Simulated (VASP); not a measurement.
# FeSi2: single point with LDA

Crystal: FeSi2.

```
Fe Si
1.0
     2.66206    0.00000    0.00000
     0.00000    2.66206    0.00000
     0.00000    0.00000    5.06544
Fe Si
1 2
Direct
  0.00000 0.00000 0.00000
  0.50000 0.50000 0.27106
  0.50000 0.50000 0.72894
```

```yaml
Program: VASP 6.6.1
Task: single point
Functional: LDA
Potentials_or_basis: VASP PAW LDA potentials, release 64 (Fe, Si)
Cutoff: 520 eV
k_mesh: 16 × 16 × 8
Occupations: fermi-dirac, width 0.15 eV
Spin: no spin polarisation
```

- Pressure: 0.6 GPa
- Largest force: 0.035 eV/Å
- Band gap on the k mesh: zero (bands 8 and 9 overlap by 0.33 eV)

Forces on the atoms (eV/Å):
```
Fe   0.000  0.000  0.000
Si   0.000  0.000  0.035
Si   0.000  0.000 -0.035
```

Levels at points of the mesh, in eV from the Fermi level:
```
           k point  band 6  band 7  band 8  band 9  band 10  band 11
(0.00, 0.00, 0.00)   -1.50   -1.50   -0.58    4.70     4.70     6.78
(0.50, 0.00, 0.00)   -3.23   -2.08   -1.07    0.17     1.64     2.43
(0.50, 0.50, 0.00)   -3.20   -2.26    0.22    0.70     2.73     3.09
(0.00, 0.00, 0.50)   -1.55   -1.55   -0.58    2.70     5.88     5.88
(0.50, 0.00, 0.50)   -2.46   -2.07   -1.08    0.68     2.52     5.08
(0.50, 0.50, 0.50)   -3.24   -1.78    0.22    0.46     0.46     1.23
```

Run time: 37 s on 1 thread of Intel(R) Xeon(R) 6975P-C (Granite Rapids) (shared host), peak memory 0.23 GiB.

Caveat: the run has no spin polarisation. Spin polarisation is off, so any magnetic state and its effect on volume and gap are missing.
